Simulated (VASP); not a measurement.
# RbHg7F16 (a cell with a defect) in VASP: electric field gradients with PBE

Aim: the electric field gradients of RbHg7F16 (a cell with a defect) with PBE.

All numbers are computed with VASP 6.6.1; they aren't measurements. Logs are shortened: lines on timing, memory, paths and dates and some standing lists are left out, and cuts for length are marked.

## Step 1: The cell of the first run

The cell holds a defect, 24 atoms: a = 7.835 Å, b = 7.835 Å, c = 7.835 Å, α = 60.00°, β = 60.00°, γ = 60.00°.

## Step 2: Electric field gradients, PBE

The input, INCAR:

```
SYSTEM = RbHg7F16
PREC = Accurate
ENCUT = 520
EDIFF = 1E-8
ISMEAR = -1
SIGMA = 0.01
LREAL = .False.
LASPH = .True.
NELM = 120
ALGO = Normal
ISIF = 2
LWAVE = .False.
LCHARG = .False.
GGA = PE
LEFG = .True.
NELECT = 206.0
ISYM = 0
NBANDS = 120
GGA_COMPAT = .False.
```

The input, KPOINTS:

```
Automatic mesh
0
Gamma
  3 3 3
  0.5 0.5 0.5
```

The input, POSCAR:

```
RbHg7F16
1.0
    0.0000000000      5.5400000000      5.5400000000
    5.5400000000      0.0000000000      5.5400000000
    5.5400000000      5.5400000000      0.0000000000
Rb Hg F
1 7 16
Direct
    0.0000000000      0.0000000000      0.0000000000
    0.0000000000      0.0000000000      0.5000000000
    0.0000000000      0.5000000000      0.0000000000
    0.0000000000      0.5000000000      0.5000000000
    0.5000000000      0.0000000000      0.0000000000
    0.5000000000      0.0000000000      0.5000000000
    0.5000000000      0.5000000000      0.0000000000
    0.5000000000      0.5000000000      0.5000000000
    0.1250000000      0.1250000000      0.1250000000
    0.1250000000      0.1250000000      0.6250000000
    0.1250000000      0.6250000000      0.1250000000
    0.1250000000      0.6250000000      0.6250000000
    0.6250000000      0.1250000000      0.1250000000
    0.6250000000      0.1250000000      0.6250000000
    0.6250000000      0.6250000000      0.1250000000
    0.6250000000      0.6250000000      0.6250000000
    0.3750000000      0.3750000000      0.3750000000
    0.3750000000      0.3750000000      0.8750000000
    0.3750000000      0.8750000000      0.3750000000
    0.3750000000      0.8750000000      0.8750000000
    0.8750000000      0.3750000000      0.3750000000
    0.8750000000      0.3750000000      0.8750000000
    0.8750000000      0.8750000000      0.3750000000
    0.8750000000      0.8750000000      0.8750000000
```

Potentials or basis: VASP PAW PBE potentials, release 64 (Rb_sv, Hg, F).

Launch:

```bash
> cat potpaw_PBE.64/Rb_sv/POTCAR potpaw_PBE.64/Hg/POTCAR potpaw_PBE.64/F/POTCAR > POTCAR
> mpirun -np 1 vasp_std > vasp.out
```

OUTCAR:

```text
SYSTEM = RbHg7F16
   PREC = Accurate
   ENCUT = 520
   EDIFF = 1E-8
   ISMEAR = -1
   LREAL = .False.
   LASPH = .True.
   NELM = 120
   ISIF = 2
   GGA = PE
   NELECT = 206.0
   ISYM = 0

 ion  position               nearest neighbor table
   1  0.000  0.000  0.000-   9 2.40  24 2.40  11 2.40  13 2.40  20 2.40  22 2.40  23 2.40  10 2.40
                             5 3.92   2 3.92   3 3.92   2 3.92   4 3.92   6 3.92   3 3.92   4 3.92
   2  0.000  0.000  0.500-  10 2.40  23 2.40  12 2.40  14 2.40  19 2.40  21 2.40   9 2.40  24 2.40
                             1 3.92   1 3.92
   3  0.000  0.500  0.000-  11 2.40  22 2.40  12 2.40  15 2.40  18 2.40  21 2.40   9 2.40  24 2.40
                             1 3.92   1 3.92
   4  0.000  0.500  0.500-  12 2.40  21 2.40  10 2.40  16 2.40  17 2.40  11 2.40  22 2.40  23 2.40
                             1 3.92   1 3.92
   5  0.500  0.000  0.000-  13 2.40  20 2.40  14 2.40  15 2.40  18 2.40  19 2.40   9 2.40  24 2.40
                             1 3.92   1 3.92
   6  0.500  0.000  0.500-  14 2.40  19 2.40  10 2.40  16 2.40  17 2.40  13 2.40  20 2.40  23 2.40
                             1 3.92   1 3.92
   7  0.500  0.500  0.000-  15 2.40  18 2.40  11 2.40  16 2.40  17 2.40  13 2.40  20 2.40  22 2.40
                             1 3.92   1 3.92
   8  0.500  0.500  0.500-  16 2.40  17 2.40  15 2.40  12 2.40  14 2.40  18 2.40  19 2.40  21 2.40

   9  0.125  0.125  0.125-   1 2.40   2 2.40   3 2.40   5 2.40
  10  0.125  0.125  0.625-   2 2.40   1 2.40   4 2.40   6 2.40
  11  0.125  0.625  0.125-   3 2.40   1 2.40   4 2.40   7 2.40
  12  0.125  0.625  0.625-   4 2.40   3 2.40   2 2.40   8 2.40
  13  0.625  0.125  0.125-   5 2.40   1 2.40   6 2.40   7 2.40
  14  0.625  0.125  0.625-   6 2.40   5 2.40   2 2.40   8 2.40
[... 8 lines left out ...]
  23  0.875  0.875  0.375-   2 2.40   1 2.40   4 2.40   6 2.40
  24  0.875  0.875  0.875-   1 2.40   2 2.40   3 2.40   5 2.40

IMPORTANT INFORMATION: All symmetrisations will be switched off!
NOSYMM: (Re-)initialisation of all symmetry stuff for point group C_1.

----------------------------------------------------------------------------------------

                                     Primitive cell

  volume of cell :     340.0629

  direct lattice vectors                    reciprocal lattice vectors
     0.000000000  5.540000000  5.540000000    -0.090252708  0.090252708  0.090252708
     5.540000000  0.000000000  5.540000000     0.090252708 -0.090252708  0.090252708
     5.540000000  5.540000000  0.000000000     0.090252708  0.090252708 -0.090252708

  length of vectors
     7.834743136  7.834743136  7.834743136     0.156322275  0.156322275  0.156322275

  position of ions in fractional coordinates (direct lattice)
     0.000000000  0.000000000  0.000000000
     0.000000000  0.000000000  0.500000000
     0.000000000  0.500000000  0.000000000
     0.000000000  0.500000000  0.500000000
     0.500000000  0.000000000  0.000000000
     0.500000000  0.000000000  0.500000000
[... 16 lines left out ...]
     0.875000000  0.875000000  0.375000000
     0.875000000  0.875000000  0.875000000

  ion indices of the primitive-cell ions
   primitive index   ion index
                 1           1
                 2           2
                 3           3
                 4           4
                 5           5
                 6           6
[... 16 lines left out ...]
                23          23
                24          24

----------------------------------------------------------------------------------------

 KPOINTS: Automatic mesh

Automatic generation of k-mesh.
 Grid dimensions read from file:
 generate k-points for:    3    3    3

 Generating k-lattice:

  Cartesian coordinates                     Fractional coordinates (reciprocal lattice)
    -0.030084236  0.030084236  0.030084236     0.333333333  0.000000000  0.000000000
     0.030084236 -0.030084236  0.030084236     0.000000000  0.333333333  0.000000000
     0.030084236  0.030084236 -0.030084236     0.000000000  0.000000000  0.333333333

  Length of vectors
     0.052107425  0.052107425  0.052107425

  Shift w.r.t. Gamma in fractional coordinates (k-lattice)
     0.500000000  0.500000000  0.500000000
[... 59 lines left out ...]
   POTIM  = 0.5000    time-step for ionic-motion
   TEBEG  =    0.0;   TEEND  =   0.0 temperature during run
   PSTRESS=    0.0 pullay stress
   NELECT =     206.0000    total number of electrons
   NUPDOWN=      -1.0000    fix difference up-down
   EMIN   =  10.00;   EMAX   =-10.00  energy-range for DOS
   EFERMI =   0.00;   METHOD = LEGACY
   ISMEAR =    -1;   SIGMA  =   0.01  broadening in eV -4-tet -1-fermi 0-gaus
   EFERMI_NEDOS =   21; number of points for ismear=-14 and -15
   IALGO  =     38    algorithm
   IMIX   =      4    mixing-type and parameters
     AMIX     =   0.40;   BMIX     =  1.00
     AMIX_MAG =   1.60;   BMIX_MAG =  1.00
  volume/ion in A,a.u.               =      14.17        95.62
  Fermi-wavevector in a.u.,A,eV,Ry     =   1.385195  2.617638 26.106372  1.918764
  Thomas-Fermi vector in A             =   2.509628
   LORBIT       =      0    0 simple, 1 ext, 2 COOP (PROOUT), +10 PAW based schemes
   GGA     = PE    functional components
   LHFCALC =     F    Hartree Fock is set to
   AEXX    =    0.0000 exact exchange contribution
   IVDW    =     0    specifies the selected vdW correction
   LEPSILON=     F    determine dielectric tensor
   LRPA    =     F    only Hartree local field effects (RPA)
 non-spin polarized calculation
  energy-cutoff  :      520.00
  volume of cell :      340.06
 maximum number of plane-waves:      9181
 NGX is ok and might be reduce to    60
   NGX = 29   NGY = 29   NGZ = 29

 number of electron     206.0000003 magnetization

 Free energy of the ion-electron system (eV)
  ---------------------------------------------------
  ext. energy  EPLUGINS =         0.00000000
  ---------------------------------------------------
  free energy    TOTEN  =       -64.49500454 eV

  energy without entropy =      -64.49500454  energy(sigma->0) =      -64.49500454

 E-fermi :  -0.6448     XC(G=0): -10.1988

 val. band max:       -0.9460403841   @ k =   0.1667  -0.3333  -0.3333
 cond. band min:       0.6154487610   @ k =   0.1667   0.1667   0.1667
 fundamental gap:      1.5614891451
 Fermi energy:        -0.6448046338

 k-point     1 :       0.1667    0.1667    0.1667
  band No.  band energies     occupation
      1     -22.5617      2.00000
      2     -22.0532      2.00000
      3     -21.8463      2.00000
      4     -21.8300      2.00000
      5     -21.8300      2.00000
      6     -21.7636      2.00000
[... 2821 lines left out ...]
    114       7.7754      0.00000
    115       7.9201      0.00000

 [... further k-points ...]

 [bands above 115 left out]

------------------------ aborting loop because EDIFF is reached ----------------------------------------

  FORCE on cell =-STRESS in cart. coord.  units (eV):
  Direction    XX          YY          ZZ          XY          YZ          ZX
  --------------------------------------------------------------------------------------
  -------------------------------------------------------------------------------------
  Total       27.7909891     27.7909891     27.7910277      0.0000921      0.0000653      0.0000653
  in kB      130.9348626    130.9348624    130.9350445      0.0004339      0.0003076      0.0003078
  external PRESSURE =     130.9349232 kB  Pullay stress =       0.0000000 kB

 VOLUME and BASIS-vectors are now :
 -----------------------------------------------------------------------------
  energy-cutoff  :      520.00
  volume of cell :      340.06
      direct lattice vectors                 reciprocal lattice vectors
     0.000000000  5.540000000  5.540000000    -0.090252708  0.090252708  0.090252708
     5.540000000  0.000000000  5.540000000     0.090252708 -0.090252708  0.090252708
     5.540000000  5.540000000  0.000000000     0.090252708  0.090252708 -0.090252708

 POSITION                                       TOTAL-FORCE (eV/Angst)
 -----------------------------------------------------------------------------------
      0.00000      0.00000      0.00000        -0.000000      0.000000     -0.000000
      2.77000      2.77000      0.00000        -0.000000      0.000000      0.000000
      2.77000      0.00000      2.77000         0.000000      0.000000      0.000000
      5.54000      2.77000      2.77000        -0.000000     -0.000000     -0.000000
      0.00000      2.77000      2.77000         0.000000      0.000000     -0.000000
      2.77000      5.54000      2.77000        -0.000000     -0.000000     -0.000000
[... 16 lines left out ...]
      6.92500      6.92500      9.69500         0.912051      0.912051     -0.912051
      9.69500      9.69500      9.69500        -0.912051     -0.912051     -0.912051
 -----------------------------------------------------------------------------------
    total drift:                                0.000000     -0.000000     -0.000000

  FREE ENERGIE OF THE ION-ELECTRON SYSTEM (eV)
  ---------------------------------------------------
  free  energy   TOTEN  =       -64.4950045364 eV

  energy  without entropy=      -64.4950045364  energy(sigma->0) =      -64.49500454

 Electric field gradients (V/A^2)
---------------------------------------------------------------------
 ion       V_xx      V_yy      V_zz      V_xy      V_xz      V_yz
---------------------------------------------------------------------
   1      -0.000    -0.000     0.000    -0.000    -0.000    -0.000
   2       2.764     2.764    -5.529   -14.990     0.001     0.001
   3       2.764    -5.529     2.764     0.001   -14.990     0.001
   4      -5.528     2.764     2.764     0.001     0.001    14.992
   5      -5.529     2.764     2.764     0.001     0.001   -14.990
   6       2.764    -5.528     2.764     0.001    14.992     0.001
[... 16 lines left out ...]
  23       0.000     0.000    -0.000   -30.254    30.256    30.256
  24       0.000     0.000    -0.000   -30.254   -30.254   -30.254
---------------------------------------------------------------------

 Electric field gradients after diagonalization (V/A^2)
 (convention: |V_zz| > |V_xx| > |V_yy|)
----------------------------------------------------------------------
 ion       V_xx      V_yy      V_zz     asymmetry (V_yy - V_xx)/ V_zz
----------------------------------------------------------------------
   1       0.000     0.000    -0.000       0.006
   2     -12.226    -5.529    17.755       0.377
   3     -12.226    -5.529    17.755       0.377
   4     -12.228    -5.528    17.756       0.377
   5     -12.226    -5.529    17.755       0.377
   6     -12.228    -5.528    17.756       0.377
[... 16 lines left out ...]
  23      30.256    30.254   -60.510       0.000
  24      30.254    30.254   -60.508       0.000
----------------------------------------------------------------------

           NMR quadrupolar parameters

 Cq : quadrupolar parameter    Cq=e*Q*V_zz/h
 eta: asymmetry parameters     (V_yy - V_xx)/ V_zz
 Q  : nuclear electric quadrupole moment in mb (millibarn)
----------------------------------------------------------------------
 ion       Cq(MHz)       eta       Q (mb)
----------------------------------------------------------------------
   1      -0.000       0.006       1.000
   2       0.043       0.377       1.000
   3       0.043       0.377       1.000
   4       0.043       0.377       1.000
   5       0.043       0.377       1.000
   6       0.043       0.377       1.000
[... 16 lines left out ...]
  23      -0.146       0.000       1.000
  24      -0.146       0.000       1.000
----------------------------------------------------------------------
```

Run time: 58 min. Hardware: 1 thread of Intel Xeon Platinum 8488C (Sapphire Rapids), shared host; peak memory 1.5 GiB.

What came out:

```yaml
Free_energy: -64.4950 eV
Largest_force: 1.580 eV/Å
Largest_electric_field_gradient_by_atom: Rb +0.0; Hg +17.8, -0.0 (each value once); F -60.5, +4.1 (each value once) V/Å²
```

Forces in eV/Å, atoms in the order of the input:
```
Rb   0.000  0.000  0.000
Hg   0.000  0.000  0.000
Hg   0.000  0.000  0.000
Hg   0.000  0.000  0.000
Hg   0.000  0.000  0.000
Hg   0.000  0.000  0.000
Hg   0.000  0.000  0.000
Hg   0.000  0.000  0.000
F    0.912  0.912  0.912
F   -0.912 -0.912  0.912
F   -0.912  0.912 -0.912
F   -0.102  0.102  0.102
F    0.912 -0.912 -0.912
F    0.102 -0.102  0.102
F    0.102  0.102 -0.102
F   -0.102 -0.102 -0.102
F    0.102  0.102  0.102
F   -0.102 -0.102  0.102
F   -0.102  0.102 -0.102
F   -0.912  0.912  0.912
F    0.102 -0.102 -0.102
F    0.912 -0.912  0.912
F    0.912  0.912 -0.912
F   -0.912 -0.912 -0.912
```

Electric field gradients, principal values (V/Å²):
```tsv
atom	least	middle	greatest (by size)
1 Rb	0.000	0.000	0.000
2 Hg	-5.529	-12.226	17.755
3 Hg	-5.529	-12.226	17.755
4 Hg	-5.528	-12.228	17.756
5 Hg	-5.529	-12.226	17.755
6 Hg	-5.528	-12.228	17.756
7 Hg	-5.528	-12.228	17.756
8 Hg	-0.001	-0.001	0.001
9 F	30.254	30.254	-60.508
10 F	30.254	30.256	-60.510
11 F	30.254	30.256	-60.510
12 F	-2.034	-2.036	4.070
13 F	30.254	30.256	-60.510
14 F	-2.034	-2.036	4.070
15 F	-2.034	-2.036	4.070
16 F	-2.036	-2.036	4.072
17 F	-2.036	-2.036	4.072
18 F	-2.034	-2.036	4.070
19 F	-2.034	-2.036	4.070
20 F	30.254	30.256	-60.510
21 F	-2.034	-2.036	4.070
22 F	30.254	30.256	-60.510
23 F	30.254	30.256	-60.510
24 F	30.254	30.254	-60.508
```

Caveat: the cell carries a net charge on a neutralising background, which shifts energy and pressure; the cell is charged against a uniform background, so pressure and absolute levels hang on convention; without QUAD_EFG the Cq values of the log hold for a quadrupole moment of 1 mb, not for the nuclei; spin-orbit coupling is left out, which moves the levels of the heavy elements.
